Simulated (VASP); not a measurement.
# Ge2Sb2Te5 (P-3m1) in VASP: single point with PBEsol

Aim: the single point of Ge2Sb2Te5 with PBEsol.

All numbers are computed with VASP 6.6.1; they aren't measurements. Logs are shortened: lines on timing, memory, paths and dates and some standing lists are left out, and cuts for length are marked.

### Step 1. The cell of the first run

It takes space group P-3m1 (No. 164, trigonal). Conventional cell: a = 4.202 Å, b = 4.202 Å, c = 17.115 Å, α = 90.00°, β = 90.00°, γ = 120.00°. Within 4.5 Å of Te (site symmetry -3m) lie 6 Sb at 3.14 Å and 12 Te at 4.20 to 4.46 Å. Within 3.9 Å of Te (site symmetry 3m) lie 3 Sb at 2.99 Å and 3 Ge at 3.17 Å. Within 3.7 Å of Te (site symmetry 3m) lie 3 Ge at 2.81 Å and 3 Te at 3.65 Å. Within 3.9 Å of Sb (site symmetry 3m) lie 6 Te at 2.99 to 3.14 Å. Within 3.7 Å of Ge (site symmetry 3m) lie 6 Te at 2.81 to 3.17 Å.

### Step 2. Single point, PBEsol, non-collinear spin, zero start, spin-orbit coupling

Contents of INCAR:

```
SYSTEM = Ge2Sb2Te5
PREC     = Accurate       ! precision mode
ENCUT    = 520            ! plane-wave cutoff, eV
EDIFF    = 1E-7           ! SCF threshold, eV
ISMEAR   = 0              ! smearing method
SIGMA    = 0.02           ! smearing width, eV
LREAL    = .False.        ! projectors in reciprocal space
LASPH    = .True.         ! aspherical terms in the spheres
NELM     = 150            ! most SCF steps
ALGO     = Normal         ! electronic algorithm
ISIF     = 2              ! what is computed and relaxed
LWAVE    = .False.        ! write WAVECAR
LCHARG   = .False.        ! write CHGCAR
LNONCOLLINEAR= .True.         ! non-collinear magnetism
MAGMOM   = 0 0 0 0 0 0 0 0 0 0 0 0 0 0 0 0 0 0 0 0 0 0 0 0 0 0 0 ! initial moments
LORBIT   = 11             ! projections on sites
LSORBIT  = .True.         ! spin-orbit coupling
GGA_COMPAT= .False.      
LORBMOM  = .True.       
GGA      = PS             ! functional
NBANDS   = 87             ! bands
KPAR     = 4
```

Contents of KPOINTS:

```
regular mesh
0
Gamma
  8 8 2
  0 0 0
```

Contents of POSCAR:

```
Ge2Sb2Te5
1.0
    4.2020390000      0.0000000000      0.0000000000
   -2.1010190000      3.6390720000      0.0000000000
    0.0000000000      0.0000000000     17.1147630000
Te Sb Ge
5 2 2
Direct
    0.0000000000      0.0000000000      0.0000000000
    0.6666670000      0.3333330000      0.2188050000
    0.3333330000      0.6666670000      0.4204100000
    0.6666670000      0.3333330000      0.5795900000
    0.3333330000      0.6666670000      0.7811950000
    0.3333330000      0.6666670000      0.1167090000
    0.6666670000      0.3333330000      0.8832910000
    0.0000000000      0.0000000000      0.3378690000
    0.0000000000      0.0000000000      0.6621310000
```

Potentials or basis: VASP PAW PBE potentials, release 64 (Te, Sb, Ge_d).

Command:

```
$ cat potpaw_PBE.64/Te/POTCAR potpaw_PBE.64/Sb/POTCAR potpaw_PBE.64/Ge_d/POTCAR > POTCAR
$ mpirun -np 4 vasp_ncl > vasp.out
```

OUTCAR:

```text
SYSTEM = Ge2Sb2Te5
   PREC = Accurate
   ENCUT = 520
   EDIFF = 1E-7
   ISMEAR = 0
   LREAL = .False.
   LASPH = .True.
   NELM = 150
   ISIF = 2
   LNONCOLLINEAR = .True.
   LORBIT = 11
   LSORBIT = .True.
   GGA = PS

 ion  position               nearest neighbor table
   1  0.000  0.000  0.000-   6 3.14   7 3.14   6 3.14   7 3.14   7 3.14   6 3.14
   2  0.667  0.333  0.219-   6 2.99   6 2.99   6 2.99   8 3.17   8 3.17   8 3.17
   3  0.333  0.667  0.420-   8 2.81   8 2.81   8 2.81   4 3.65   4 3.65   4 3.65
   4  0.667  0.333  0.580-   9 2.81   9 2.81   9 2.81   3 3.65   3 3.65   3 3.65
   5  0.333  0.667  0.781-   7 2.99   7 2.99   7 2.99   9 3.17   9 3.17   9 3.17
   6  0.333  0.667  0.117-   2 2.99   2 2.99   2 2.99   1 3.14   1 3.14   1 3.14
   7  0.667  0.333  0.883-   5 2.99   5 2.99   5 2.99   1 3.14   1 3.14   1 3.14
   8  0.000  0.000  0.338-   3 2.81   3 2.81   3 2.81   2 3.17   2 3.17   2 3.17
   9  0.000  0.000  0.662-   4 2.81   4 2.81   4 2.81   5 3.17   5 3.17   5 3.17

  LATTYP: Found a hexagonal cell.
 ALAT       =     4.2020390000
 C/A-ratio  =     4.0729662433

  Lattice vectors:

 A1 = (   4.2020390000,   0.0000000000,   0.0000000000)
 A2 = (  -2.1010190000,   3.6390720000,   0.0000000000)
 A3 = (   0.0000000000,   0.0000000000,  17.1147630000)

Analysis of symmetry for initial positions (statically):
=====================================================================
 Subroutine PRICEL returns:
 Original cell was already a primitive cell.

 Routine SETGRP: Setting up the symmetry group for a
 hexagonal supercell.

 Subroutine GETGRP returns: Found 12 space group operations
 (whereof 12 operations were pure point group operations)
 out of a pool of 24 trial point group operations.

The static configuration has the point symmetry D_3d.

Analysis of symmetry for dynamics (positions and initial velocities):
=====================================================================
 Subroutine PRICEL returns:
 Original cell was already a primitive cell.

 Routine SETGRP: Setting up the symmetry group for a
 hexagonal supercell.

 Subroutine GETGRP returns: Found 12 space group operations
 (whereof 12 operations were pure point group operations)
 out of a pool of 24 trial point group operations.

The dynamic configuration has the point symmetry D_3d.

Analysis of structural, dynamic, and magnetic symmetry:
=====================================================================
 Subroutine PRICEL returns:
 Original cell was already a primitive cell.

 Routine SETGRP: Setting up the symmetry group for a
 hexagonal supercell.

 Subroutine GETGRP returns: Found 12 space group operations
 (whereof 12 operations were pure point group operations)
 out of a pool of 24 trial point group operations.

The overall configuration has the point symmetry D_3d.

 Subroutine INISYM returns: Found 12 space group operations
 (whereof 12 operations are pure point group operations),
 and found     1 'primitive' translations

----------------------------------------------------------------------------------------

                                     Primitive cell

  volume of cell :     261.7108

  direct lattice vectors                    reciprocal lattice vectors
     4.202039000  0.000000000  0.000000000     0.237979705  0.137397634  0.000000000
    -2.101019000  3.639072000  0.000000000     0.000000000  0.274795332  0.000000000
     0.000000000  0.000000000 17.114763000     0.000000000  0.000000000  0.058429088

  length of vectors
     4.202039000  4.202038298 17.114763000     0.274795287  0.274795332  0.058429088

  position of ions in fractional coordinates (direct lattice)
     0.000000000  0.000000000  0.000000000
     0.666667000  0.333333000  0.218805000
     0.333333000  0.666667000  0.420410000
     0.666667000  0.333333000  0.579590000
     0.333333000  0.666667000  0.781195000
     0.333333000  0.666667000  0.116709000
     0.666667000  0.333333000  0.883291000
     0.000000000  0.000000000  0.337869000
     0.000000000  0.000000000  0.662131000

  ion indices of the primitive-cell ions
   primitive index   ion index
                 1           1
                 2           2
                 3           3
                 4           4
                 5           5
                 6           6
                 7           7
                 8           8
                 9           9

[... 1784 lines left out ...]
 [bands above 80 left out]

------------------------ aborting loop because EDIFF is reached ----------------------------------------

  FORCE on cell =-STRESS in cart. coord.  units (eV):
  Direction    XX          YY          ZZ          XY          YZ          ZX
  --------------------------------------------------------------------------------------
  -------------------------------------------------------------------------------------
  Total        0.2676560      0.2676560      0.4156944      0.0000000      0.0000000      0.0000000
  in kB        1.6385738      1.6385733      2.5448556      0.0000002      0.0000000      0.0000000
  external PRESSURE =       1.9406676 kB  Pullay stress =       0.0000000 kB

 VOLUME and BASIS-vectors are now :
 -----------------------------------------------------------------------------
  energy-cutoff  :      520.00
  volume of cell :      261.71
      direct lattice vectors                 reciprocal lattice vectors
     4.202039000  0.000000000  0.000000000     0.237979705  0.137397634  0.000000000
    -2.101019000  3.639072000  0.000000000     0.000000000  0.274795332  0.000000000
     0.000000000  0.000000000 17.114763000     0.000000000  0.000000000  0.058429088

 POSITION                                       TOTAL-FORCE (eV/Angst)
 -----------------------------------------------------------------------------------
      0.00000      0.00000      0.00000         0.000000      0.000000     -0.000000
      2.10102      1.21302      3.74480        -0.000000      0.000000      0.063021
     -0.00000      2.42605      7.19522         0.000000      0.000000      0.014965
      2.10102      1.21302      9.91955        -0.000000      0.000000     -0.014965
     -0.00000      2.42605     13.36997         0.000000      0.000000     -0.063021
     -0.00000      2.42605      1.99745         0.000000      0.000000     -0.047053
      2.10102      1.21302     15.11732        -0.000000     -0.000000      0.047053
      0.00000      0.00000      5.78255        -0.000000      0.000000     -0.013229
      0.00000      0.00000     11.33222         0.000000     -0.000000      0.013229
 -----------------------------------------------------------------------------------
    total drift:                                0.000000     -0.000000      0.000000

  FREE ENERGIE OF THE ION-ELECTRON SYSTEM (eV)
  ---------------------------------------------------
  free  energy   TOTEN  =       -38.1160492291 eV

  energy  without entropy=      -38.1153864340  energy(sigma->0) =      -38.11571783

 orbital moment (x)

 # of ion     p       d       tot
 ----------------------------------------
  1         0.000   0.000   0.000
  2         0.000   0.000   0.000
  3         0.000  -0.000  -0.000
  4         0.000  -0.000  -0.000
  5         0.000   0.000   0.000
  6        -0.000  -0.000  -0.000
  7        -0.000  -0.000  -0.000
  8        -0.000  -0.000  -0.000
  9        -0.000  -0.000  -0.000
 ----------------------------------------
            0.000   0.000   0.000

 orbital moment (y)

 # of ion     p       d       tot
 ----------------------------------------
  1        -0.000  -0.000  -0.000
  2        -0.000  -0.000  -0.000
  3         0.000   0.000   0.000
  4         0.000   0.000   0.000
  5        -0.000  -0.000  -0.000
  6        -0.000   0.000   0.000
  7        -0.000   0.000   0.000
  8        -0.000   0.000   0.000
  9        -0.000   0.000   0.000
 ----------------------------------------
            0.000  -0.000  -0.000

 orbital moment (z)

 # of ion     p       d       tot
 ----------------------------------------
  1         0.000   0.000   0.000
  2         0.000   0.000   0.000
  3         0.000  -0.000   0.000
  4        -0.000   0.000  -0.000
  5         0.000   0.000   0.000
  6         0.000   0.000   0.000
  7         0.000   0.000   0.000
  8         0.000  -0.000  -0.000
  9         0.000   0.000   0.000
 ----------------------------------------
            0.000   0.000   0.000

 Spin-Orbit-Coupling matrix elements

 Ion:    1  E_soc:     -0.2073847
 l=   1
     0.0000000    -0.0343430    -0.0348904
    -0.0343430     0.0000000    -0.0343430
    -0.0348904    -0.0343430     0.0000000
 l=   2
     0.0000000    -0.0000066     0.0000000    -0.0000066     0.0000001
    -0.0000066     0.0000000    -0.0000291    -0.0000314    -0.0000066
     0.0000000    -0.0000291     0.0000000    -0.0000291     0.0000000
    -0.0000066    -0.0000314    -0.0000291     0.0000000    -0.0000066
     0.0000001    -0.0000066     0.0000000    -0.0000066     0.0000000
 l=   3
     0.0000000     0.0000000     0.0000000     0.0000000     0.0000000     0.0000000     0.0000000
     0.0000000     0.0000000     0.0000000     0.0000000     0.0000000     0.0000000     0.0000000
     0.0000000     0.0000000     0.0000000     0.0000000     0.0000000     0.0000000     0.0000000
     0.0000000     0.0000000     0.0000000     0.0000000     0.0000000     0.0000000     0.0000000
[... 149 lines left out ...]
 l=   2
     0.0000000    -0.0001856     0.0000000    -0.0001856    -0.0007488
    -0.0001856     0.0000000    -0.0005608    -0.0001852    -0.0001856
     0.0000000    -0.0005608     0.0000000    -0.0005608     0.0000000
    -0.0001856    -0.0001852    -0.0005608     0.0000000    -0.0001856
    -0.0007488    -0.0001856     0.0000000    -0.0001856     0.0000000
 l=   3
     0.0000000     0.0000000     0.0000000     0.0000000     0.0000000     0.0000000     0.0000000
     0.0000000     0.0000000     0.0000000     0.0000000     0.0000000     0.0000000     0.0000000
     0.0000000     0.0000000     0.0000000     0.0000000     0.0000000     0.0000000     0.0000000
     0.0000000     0.0000000     0.0000000     0.0000000     0.0000000     0.0000000     0.0000000
     0.0000000     0.0000000     0.0000000     0.0000000     0.0000000     0.0000000     0.0000000
     0.0000000     0.0000000     0.0000000     0.0000000     0.0000000     0.0000000     0.0000000
     0.0000000     0.0000000     0.0000000     0.0000000     0.0000000     0.0000000     0.0000000

 total charge

# of ion       s       p       d       tot
------------------------------------------
    1        1.401   1.922   0.037   3.359
    2        1.406   1.892   0.043   3.341
    3        1.402   1.900   0.033   3.336
    4        1.402   1.900   0.033   3.336
    5        1.406   1.892   0.043   3.341
    6        1.285   1.003   0.050   2.338
    7        1.285   1.003   0.050   2.338
    8        1.286   0.862  10.013  12.161
    9        1.286   0.862  10.013  12.161
--------------------------------------------------
tot         12.158  13.237  20.315  45.711

 magnetization (x)

# of ion       s       p       d       tot
------------------------------------------
    1        0.000   0.000  -0.000   0.000
    2        0.000   0.000   0.000   0.000
    3        0.000  -0.000   0.000  -0.000
    4        0.000   0.000   0.000   0.000
    5        0.000   0.000  -0.000  -0.000
    6        0.000   0.000   0.000   0.000
    7        0.000   0.000  -0.000   0.000
    8       -0.000  -0.000   0.000  -0.000
    9       -0.000  -0.000   0.000  -0.000
--------------------------------------------------
tot         -0.000  -0.000  -0.000  -0.000

 magnetization (y)

# of ion       s       p       d       tot
------------------------------------------
    1       -0.000   0.000   0.000  -0.000
    2        0.000   0.000   0.000   0.000
    3       -0.000   0.000   0.000   0.000
    4       -0.000   0.000   0.000   0.000
    5       -0.000  -0.000   0.000  -0.000
    6        0.000   0.000   0.000   0.000
    7        0.000   0.000   0.000   0.000
    8        0.000   0.000  -0.000   0.000
    9        0.000   0.000  -0.000  -0.000
--------------------------------------------------
tot         -0.000   0.000   0.000   0.000

 magnetization (z)

# of ion       s       p       d       tot
------------------------------------------
    1        0.000   0.000   0.000   0.000
    2        0.000   0.000   0.000   0.000
    3        0.000   0.000   0.000   0.000
    4        0.000   0.000   0.000   0.000
    5        0.000   0.000   0.000   0.000
    6        0.000   0.000   0.000   0.000
    7        0.000   0.000   0.000   0.000
    8        0.000   0.000   0.000   0.000
    9        0.000   0.000   0.000   0.000
--------------------------------------------------
tot          0.000   0.000   0.000   0.000
```

Wall time 11 min (4 MPI ranks of Intel Xeon Platinum 8259CL at 2.50GHz (Skylake/Cascade Lake), shared host); peak memory 1.3 GiB.

Results:

```
Free energy                                           : -38.1160 eV
Pressure                                              : 0.2 GPa
Largest force                                         : 0.063 eV/Å
Net moment                                            : 0.00 μB per cell
Valence electrons inside the program's atomic spheres : Te 3.36, 3.34 (each value once); Sb 2.34; Ge 12.16
```

Forces on the atoms (eV/Å):
```
Te   0.000  0.000  0.000
Te   0.000  0.000  0.063
Te   0.000  0.000  0.015
Te   0.000  0.000 -0.015
Te   0.000  0.000 -0.063
Sb   0.000  0.000 -0.047
Sb   0.000  0.000  0.047
Ge   0.000  0.000 -0.013
Ge   0.000  0.000  0.013
```

Stress tensor (GPa, compression positive):
```
0.16 0.00 0.00
0.00 0.16 0.00
0.00 0.00 0.25
```

Moments on the atoms (μB; x, y, z):
```
Te  0.00 0.00 0.00
Te  0.00 0.00 0.00
Te  0.00 0.00 0.00
Te  0.00 0.00 0.00
Te  0.00 0.00 0.00
Sb  0.00 0.00 0.00
Sb  0.00 0.00 0.00
Ge  0.00 0.00 0.00
Ge  0.00 0.00 0.00
```

Caveat: the PAW data sets were made with another functional, which shifts forces and pressure a little.
